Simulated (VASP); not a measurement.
# ZnO (P6_3mc) in VASP: a series of runs, part 2 of 2

VASP 6.6.1. Earlier steps stand in the parts before.

### Step 3. Single point, PBE (atoms displaced along a vibrational mode)

INCAR reads:

```
ALGO = Normal ; EDIFF = 1E-6
ENCUT = 600 ; GGA = PE
GGA_COMPAT = F ; ISIF = 2
ISMEAR = 0 ; LASPH = T
LCHARG = T ; LELF = T
LREAL = F ; LVHAR = T
LWAVE = F ; NBANDS = 26
NELM = 120 ; PREC = Accurate
SIGMA = 0.05
```

KPOINTS reads:

```
k-points
0
Gamma
  9 9 6
```

POSCAR reads:

```
ZnO
1.0
    3.2797238684      0.0000000000      0.0000000000
   -1.6398619342      2.8403241874      0.0000000000
    0.0000000000      0.0000000000      5.2937796598
Zn O
2 2
Direct
    0.3333333333      0.6666666667      0.0075371416
    0.6666666667      0.3333333333      0.5075371416
    0.3333333333      0.6666666667      0.3558723808
    0.6666666667      0.3333333333      0.8558723808
```

Potentials or basis: VASP PAW PBE potentials, release 64 (Zn, O).

Launch:

```sh
> cat potpaw_PBE.64/Zn/POTCAR potpaw_PBE.64/O/POTCAR > POTCAR
> mpirun -np 1 vasp_std > vasp.out
```

OUTCAR:

```text
EDIFF = 1E-6
   ENCUT = 600
   GGA = PE
   ISIF = 2
   ISMEAR = 0
   LASPH = T
   LREAL = F
   NELM = 120
   PREC = Accurate

 ion  position               nearest neighbor table
   1  0.333  0.667  0.008-   3 1.84   4 2.06   4 2.06   4 2.06
   2  0.667  0.333  0.508-   4 1.84   3 2.06   3 2.06   3 2.06
   3  0.333  0.667  0.356-   1 1.84   2 2.06   2 2.06   2 2.06
   4  0.667  0.333  0.856-   2 1.84   1 2.06   1 2.06   1 2.06

  LATTYP: Found a hexagonal cell.
 ALAT       =     3.2797238684
 C/A-ratio  =     1.6140930981

  Lattice vectors:

 A1 = (   3.2797238684,   0.0000000000,   0.0000000000)
 A2 = (  -1.6398619342,   2.8403241874,   0.0000000000)
 A3 = (   0.0000000000,   0.0000000000,   5.2937796598)

Analysis of symmetry for initial positions (statically):
=====================================================================
 Subroutine PRICEL returns:
 Original cell was already a primitive cell.

 Routine SETGRP: Setting up the symmetry group for a
 hexagonal supercell.

 Subroutine GETGRP returns: Found 12 space group operations
 (whereof  6 operations were pure point group operations)
 out of a pool of 24 trial point group operations.

The static configuration has the point symmetry C_3v.
 The point group associated with its full space group is C_6v.

Analysis of symmetry for dynamics (positions and initial velocities):
=====================================================================
 Subroutine PRICEL returns:
 Original cell was already a primitive cell.

 Routine SETGRP: Setting up the symmetry group for a
 hexagonal supercell.

 Subroutine GETGRP returns: Found 12 space group operations
 (whereof  6 operations were pure point group operations)
 out of a pool of 24 trial point group operations.

The dynamic configuration has the point symmetry C_3v.
 The point group associated with its full space group is C_6v.

 Subroutine INISYM returns: Found 12 space group operations
 (whereof  6 operations are pure point group operations),
 and found     1 'primitive' translations

----------------------------------------------------------------------------------------

                                     Primitive cell

  volume of cell :      49.3141

  direct lattice vectors                    reciprocal lattice vectors
     3.279723868  0.000000000  0.000000000     0.304903718  0.176036243  0.000000000
    -1.639861934  2.840324187  0.000000000     0.000000000  0.352072487  0.000000000
     0.000000000  0.000000000  5.293779660     0.000000000  0.000000000  0.188900949

  length of vectors
     3.279723868  3.279723868  5.293779660     0.352072487  0.352072487  0.188900949

  position of ions in fractional coordinates (direct lattice)
     0.333333333  0.666666667  0.007537142
     0.666666667  0.333333333  0.507537142
     0.333333333  0.666666667  0.355872381
     0.666666667  0.333333333  0.855872381

  ion indices of the primitive-cell ions
   primitive index   ion index
                 1           1
                 2           2
                 3           3
                 4           4

----------------------------------------------------------------------------------------

 KPOINTS: k-points

Automatic generation of k-mesh.
 Grid dimensions read from file:
 generate k-points for:    9    9    6

 Generating k-lattice:

  Cartesian coordinates                     Fractional coordinates (reciprocal lattice)
     0.033878191  0.019559583  0.000000000     0.111111111  0.000000000  0.000000000
     0.000000000  0.039119165  0.000000000     0.000000000  0.111111111  0.000000000
     0.000000000  0.000000000  0.031483491     0.000000000  0.000000000  0.166666667

  Length of vectors
     0.039119165  0.039119165  0.031483491

  Shift w.r.t. Gamma in fractional coordinates (k-lattice)
     0.000000000  0.000000000  0.000000000

 Subroutine IBZKPT returns following result:
 ===========================================

 Found     48 irreducible k-points:

 Following reciprocal coordinates:
            Coordinates               Weight
  0.000000  0.000000  0.000000      1.000000
  0.111111 -0.000000  0.000000      6.000000
  0.222222 -0.000000  0.000000      6.000000
  0.333333  0.000000  0.000000      6.000000
  0.444444 -0.000000  0.000000      6.000000
  0.111111  0.111111  0.000000      6.000000
[... 16 lines left out ...]
  0.333333  0.222222  0.166667     24.000000
  0.333333  0.333333  0.166667      4.000000
 [... further k-points ...]
   k-points           NKPTS =     48   k-points in BZ     NKDIM =     48   number of bands    NBANDS=     26
   number of dos      NEDOS =    301   number of ions     NIONS =      4
   total plane-waves  NPLWV =  32928
   dimension x,y,z NGX =    28 NGY =   28 NGZ =   42
   dimension x,y,z NGXF=    56 NGYF=   56 NGZF=   84
   ions per type =               2   2
   NGX,Y,Z   is equivalent  to a cutoff of  14.19, 14.19, 13.19 a.u.
   NGXF,Y,Z  is equivalent  to a cutoff of  28.39, 28.39, 26.38 a.u.
 SYSTEM =  unknown system
   PREC   = accura    normal or accurate (medium, high low for compatibility)
   ISTART =      0    job   : 0-new  1-cont  2-samecut
   ICHARG =      2    charge: 1-file 2-atom 10-const
   ISPIN  =      1    spin polarized calculation?
   LNONCOLLINEAR =      F non collinear calculations
   LSORBIT =      F    spin-orbit coupling
   LASPH  =      T    aspherical Exc in radial PAW
   ENCUT  =  600.0 eV  44.10 Ry    6.64 a.u.   6.55  6.55 10.57*2*pi/ulx,y,z
   NELM   =    120;   NELMIN=  2; NELMDL= -5     # of ELM steps
   EDIFF  = 0.1E-05   stopping-criterion for ELM
   LREAL  =      F    real-space projection
   EDIFFG = 0.1E-04   stopping-criterion for IOM
   NSW    =      0    number of steps for IOM
   IBRION =     -1    ionic relax: 0-MD 1-quasi-New 2-CG
   NFREE  =      0    steps in history (QN), initial steepest desc. (CG)
   ISIF   =      2    stress and relaxation
   ISYM   =      2    0-nonsym 1-usesym 2-fastsym
   POTIM  = 0.5000    time-step for ionic-motion
   TEBEG  =    0.0;   TEEND  =   0.0 temperature during run
   PSTRESS=    0.0 pullay stress
   NELECT =      36.0000    total number of electrons
   NUPDOWN=      -1.0000    fix difference up-down
   EMIN   =  10.00;   EMAX   =-10.00  energy-range for DOS
   EFERMI =   0.00;   METHOD = LEGACY
   ISMEAR =     0;   SIGMA  =   0.05  broadening in eV -4-tet -1-fermi 0-gaus
   EFERMI_NEDOS =   21; number of points for ismear=-14 and -15
   IALGO  =     38    algorithm
   IMIX   =      4    mixing-type and parameters
     AMIX     =   0.40;   BMIX     =  1.00
     AMIX_MAG =   1.60;   BMIX_MAG =  1.00
  volume/ion in A,a.u.               =      12.33        83.20
  Fermi-wavevector in a.u.,A,eV,Ry     =   1.474072  2.785592 29.563933  2.172888
  Thomas-Fermi vector in A             =   2.588888
   LORBIT       =      0    0 simple, 1 ext, 2 COOP (PROOUT), +10 PAW based schemes
   GGA     = PE    functional components
   LHFCALC =     F    Hartree Fock is set to
   AEXX    =    0.0000 exact exchange contribution
   IVDW    =     0    specifies the selected vdW correction
   LEPSILON=     F    determine dielectric tensor
   LRPA    =     F    only Hartree local field effects (RPA)
 non-spin polarized calculation
 Gauss-broadening in eV      SIGMA  =   0.05
  energy-cutoff  :      600.00
  volume of cell :       49.31
 maximum number of plane-waves:      1677
 NGX is ok and might be reduce to    28

 number of electron      36.0000003 magnetization

 Free energy of the ion-electron system (eV)
  ---------------------------------------------------
  ext. energy  EPLUGINS =         0.00000000
  ---------------------------------------------------
  free energy    TOTEN  =       -17.64084463 eV

  energy without entropy =      -17.64084463  energy(sigma->0) =      -17.64084463

 E-fermi :   1.0835     XC(G=0): -10.7247

 val. band max:        0.8665487675   @ k =   0.0000   0.0000   0.0000
 cond. band min:       1.6769591443   @ k =   0.0000   0.0000   0.0000
 fundamental gap:      0.8104103768
 Fermi energy:         1.0834556413

 k-point     1 :       0.0000    0.0000    0.0000
  band No.  band energies     occupation
      1     -16.9747      2.00000
      2     -16.2812      2.00000
      3      -4.9589      2.00000
      4      -4.7082      2.00000
      5      -4.5663      2.00000
      6      -4.5663      2.00000
[... 18 lines left out ...]
     25      14.9572      0.00000
     26      14.9936      0.00000
[... 644 lines left out ...]
      4      -4.5968      2.00000
      5      -4.5968      2.00000
      6      -4.0433      2.00000
[... 18 lines left out ...]
     25      14.3126      0.00000
     26      15.1043      0.00000

 [... further k-points ...]
[... 5 lines left out ...]
  --------------------------------------------------------------------------------------
  -------------------------------------------------------------------------------------
  Total       -0.9725710     -0.9725710      4.7575130      0.0000000      0.0000000      0.0000000
  in kB      -31.5980902    -31.5980902    154.5679733      0.0000000      0.0000000      0.0000000
  external PRESSURE =      30.4572643 kB  Pullay stress =       0.0000000 kB

 VOLUME and BASIS-vectors are now :
 -----------------------------------------------------------------------------
  energy-cutoff  :      600.00
  volume of cell :       49.31
      direct lattice vectors                 reciprocal lattice vectors
     3.279723868  0.000000000  0.000000000     0.304903718  0.176036243  0.000000000
    -1.639861934  2.840324187  0.000000000     0.000000000  0.352072487  0.000000000
     0.000000000  0.000000000  5.293779660     0.000000000  0.000000000  0.188900949

 POSITION                                       TOTAL-FORCE (eV/Angst)
 -----------------------------------------------------------------------------------
     -0.00000      1.89355      0.03990        -0.000000      0.000000     -1.626941
      1.63986      0.94677      2.68679         0.000000     -0.000000     -1.626941
     -0.00000      1.89355      1.88391        -0.000000      0.000000      1.626941
      1.63986      0.94677      4.53080        -0.000000     -0.000000      1.626941
 -----------------------------------------------------------------------------------
    total drift:                               -0.000000      0.000000     -0.001118

  FREE ENERGIE OF THE ION-ELECTRON SYSTEM (eV)
  ---------------------------------------------------
  free  energy   TOTEN  =       -17.6408446277 eV

  energy  without entropy=      -17.6408446277  energy(sigma->0) =      -17.64084463
```

OSZICAR:

```text
N       E                     dE             d eps       ncg     rms          rms(c)
DAV:   1     0.315557922439E+03    0.31556E+03   -0.19703E+04  2528   0.220E+03
DAV:   2     0.138436631063E+02   -0.30171E+03   -0.28206E+03  2620   0.439E+02
DAV:   3    -0.202439402522E+02   -0.34088E+02   -0.33616E+02  2764   0.147E+02
DAV:   4    -0.209612972112E+02   -0.71736E+00   -0.71558E+00  2808   0.216E+01
DAV:   5    -0.209649707031E+02   -0.36735E-02   -0.36732E-02  2754   0.159E+00    0.147E+01
DAV:   6    -0.174719474359E+02    0.34930E+01   -0.68013E+00  3908   0.642E+01    0.887E+00
DAV:   7    -0.176826072068E+02   -0.21066E+00   -0.30439E+00  2592   0.176E+01    0.534E+00
DAV:   8    -0.176923648618E+02   -0.97577E-02   -0.55119E-01  3542   0.732E+00    0.171E+00
DAV:   9    -0.176383061770E+02    0.54059E-01   -0.10661E-01  3636   0.634E+00    0.323E-01
DAV:  10    -0.176406989228E+02   -0.23927E-02   -0.37049E-02  2526   0.133E+00    0.122E-01
DAV:  11    -0.176408135496E+02   -0.11463E-03   -0.54976E-04  2766   0.294E-01    0.320E-02
DAV:  12    -0.176408414067E+02   -0.27857E-04   -0.10623E-04  2852   0.288E-01    0.185E-02
DAV:  13    -0.176408494774E+02   -0.80707E-05   -0.21757E-05  2826   0.973E-02    0.193E-02
DAV:  14    -0.176408447483E+02    0.47291E-05   -0.14796E-05  3010   0.376E-02    0.175E-03
DAV:  15    -0.176408446277E+02    0.12063E-06   -0.18232E-06  1986   0.123E-02
   1 F= -.17640845E+02 E0= -.17640845E+02  d E =-.782399E-12
```

stdout:

```text
POSCAR found type information on POSCAR ZnO
 POSCAR found :  2 types and       4 ions
 scaLAPACK will be used
 LDA part: xc-table for (Slater+PW92), standard interpolation
 POSCAR, INCAR and KPOINTS ok, starting setup
 FFT: planning ... GRIDC
 FFT: planning ... GRID_SOFT
 FFT: planning ... GRID
 WAVECAR not read
 entering main loop
```

Run time: 81 s. Hardware: 1 thread of Intel Xeon (Emerald Rapids), shared host; peak memory 0.2 GiB.

Results:

```yaml
Free_energy: -17.6408 eV
Pressure: 3.0 GPa
Largest_force: 1.627 eV/Å
Band_gap_on_the_k_mesh: 0.81 eV
```

Forces in eV/Å, atoms in the order of the input:
```
Zn   0.000  0.000 -1.627
Zn   0.000  0.000 -1.627
O    0.000  0.000  1.627
O    0.000  0.000  1.627
```

Levels at points of the mesh, in eV from the valence-band top:
| k point | band 16 | band 17 | band 18 | band 19 | band 20 | band 21 |
| --- | --- | --- | --- | --- | --- | --- |
| (0.00, 0.00, 0.00) | -0.03 | 0.00 | 0.00 | 0.81 | 5.30 | 8.25 |
| (0.00, 0.00, 0.50) | -0.50 | -0.50 | -0.50 | 3.39 | 3.39 | 10.29 |

Caveat: the cell differs from its parent crystal (atoms displaced along a vibrational mode); the stress differs along the axes, from -3 to 15 GPa; forces of over 1 eV/Å act on the atoms, so gaps and moduli don't describe the material at rest.

### Step 4. Single point, PBE (atoms displaced along a vibrational mode)

INCAR reads:

```
PREC = Accurate ; ENCUT = 600
EDIFF = 1E-6 ; ISMEAR = 0
SIGMA = 0.05 ; LREAL = False
LASPH = True ; NELM = 120
ALGO = Normal ; ISIF = 2
LWAVE = False ; LCHARG = False
GGA = PE ; NBANDS = 26
GGA_COMPAT = False
```

KPOINTS reads:

```
regular mesh
0
Gamma
  9 9 6
```

POSCAR reads:

```
ZnO
1.0
    3.2797238684      0.0000000000      0.0000000000
   -1.6398619342      2.8403241874      0.0000000000
    0.0000000000      0.0000000000      5.2937796598
Zn O
2 2
Direct
    0.3333333333      0.6666666667     -0.0045739518
    0.6666666667      0.3333333333      0.4954260482
    0.3333333333      0.6666666667      0.4053644294
    0.6666666667      0.3333333333      0.9053644294
```

Launch:

```sh
> cat potpaw_PBE.64/Zn/POTCAR potpaw_PBE.64/O/POTCAR > POTCAR
> mpirun -np 1 vasp_std > vasp.out
```

Wall time 79 s (1 thread of Intel Xeon 8481C, shared host); peak memory 0.21 GiB.

The run converged. Its results:

* Free energy: -17.7548 eV
* Pressure: 2.1 GPa
* Largest force: 0.549 eV/Å
* Band gap on the k mesh: 0.77 eV

Forces on the atoms (eV/Å):
```
Zn   0.000  0.000  0.549
Zn   0.000  0.000  0.549
O    0.000  0.000 -0.549
O    0.000  0.000 -0.549
```

Stress tensor (GPa, compression positive):
```
 4.95  0.00  0.00
 0.00  4.95  0.00
 0.00  0.00 -3.59
```

Levels at points of the mesh, in eV from the valence-band top:
```csv
k point,band 16,band 17,band 18,band 19,band 20,band 21
"(0.00, 0.00, 0.00)",-0.36,0.00,0.00,0.77,4.89,7.92
"(0.00, 0.00, 0.50)",-0.27,-0.27,-0.27,3.31,3.31,9.67
```

Caveat: the cell differs from its parent crystal (atoms displaced along a vibrational mode); the stress differs along the axes, from -4 to 5 GPa; semilocal functionals underestimate gaps, and a narrow one can read as zero.

### Step 5. Single point, PBE (atoms displaced along a vibrational mode, the cell strained)

INCAR reads:

```
PREC = Accurate
ENCUT = 600
EDIFF = 1E-6
ISMEAR = 0
SIGMA = 0.05
LREAL = F
LASPH = T
NELM = 120
ALGO = Normal
ISIF = 2
LWAVE = F
LCHARG = F
GGA = PE
NBANDS = 26
GGA_COMPAT = F
```

KPOINTS is that of step 4.

POSCAR reads:

```
ZnO
1.0
    3.2797238684      0.0000000000      0.0000000000
   -1.6398619342      2.8403241874      0.0000000000
    0.0000000000      0.0000000000      5.0465601497
Zn O
2 2
Direct
    0.3333333333      0.6666666667     -0.0025538954
    0.6666666667      0.3333333333      0.4974461046
    0.3333333333      0.6666666667      0.3971094579
    0.6666666667      0.3333333333      0.8971094579
```

Launch:

```sh
> cat potpaw_PBE.64/Zn/POTCAR potpaw_PBE.64/O/POTCAR > POTCAR
> mpirun -np 1 vasp_std > vasp.out
```

Run time: 73 s. Hardware: 1 thread of Intel Xeon 8481C, shared host; peak memory 0.21 GiB.

It converged, with:

- Free energy: -17.7760 eV
- Pressure: 7.3 GPa
- Largest force: 0.188 eV/Å
- Band gap on the k mesh: 0.85 eV

Forces on the atoms (eV/Å):
```
Zn   0.000  0.000  0.188
Zn   0.000  0.000  0.188
O    0.000  0.000 -0.188
O    0.000  0.000 -0.188
```

Stress tensor (GPa, compression positive):
```
7.09 0.00 0.00
0.00 7.09 0.00
0.00 0.00 7.82
```

Levels at points of the mesh, in eV from the valence-band top:
```
           k point  band 16  band 17  band 18  band 19  band 20  band 21
(0.00, 0.00, 0.00)    -0.18     0.00     0.00     0.85     5.06     8.60
(0.00, 0.00, 0.50)    -0.37    -0.37    -0.37     3.56     3.56    10.33
```

Caveat: the cell differs from its parent crystal (atoms displaced along a vibrational mode, the cell strained); the cell stands under pressure.

### Step 6. Overview

```tsv
cell	gap on the mesh (eV)	pressure (GPa)	largest force (eV/Å)
a = 3.280, b = 3.280, c = 5.170 Å, angles 90.0, 90.0, 120.0°, 4 atoms, atomic positions A	0.79	4.1	0.23
a = 3.280, b = 3.280, c = 5.294 Å, angles 90.0, 90.0, 120.0°, 4 atoms, atomic positions B	0.81	3.0	1.63
a = 3.280, b = 3.280, c = 5.294 Å, angles 90.0, 90.0, 120.0°, 4 atoms, atomic positions C	0.77	2.1	0.55
a = 3.280, b = 3.280, c = 5.047 Å, angles 90.0, 90.0, 120.0°, 4 atoms, atomic positions D	0.85	7.3	0.19
```

Alike in all rows: task single point; level PBE; potentials or basis VASP PAW PBE potentials, release 64 (Zn, O); no spin polarisation; k mesh 9 × 9 × 6; cutoff (eV) 600; smearing gaussian 0.05 eV.

Caveats: semilocal functionals underestimate gaps, and a narrow one can read as zero (at least some runs); the stress differs along the axes, from 2 to 8 GPa (at least some runs); the stress differs along the axes, from -3 to 15 GPa (at least some runs); forces of over 1 eV/Å act on the atoms, so gaps and moduli don't describe the material at rest (at least some runs); the stress differs along the axes, from -4 to 5 GPa (at least some runs); the cell stands under pressure (at least some runs).

Total energies depend on the potentials used, so only differences within one code and one set of settings carry meaning.
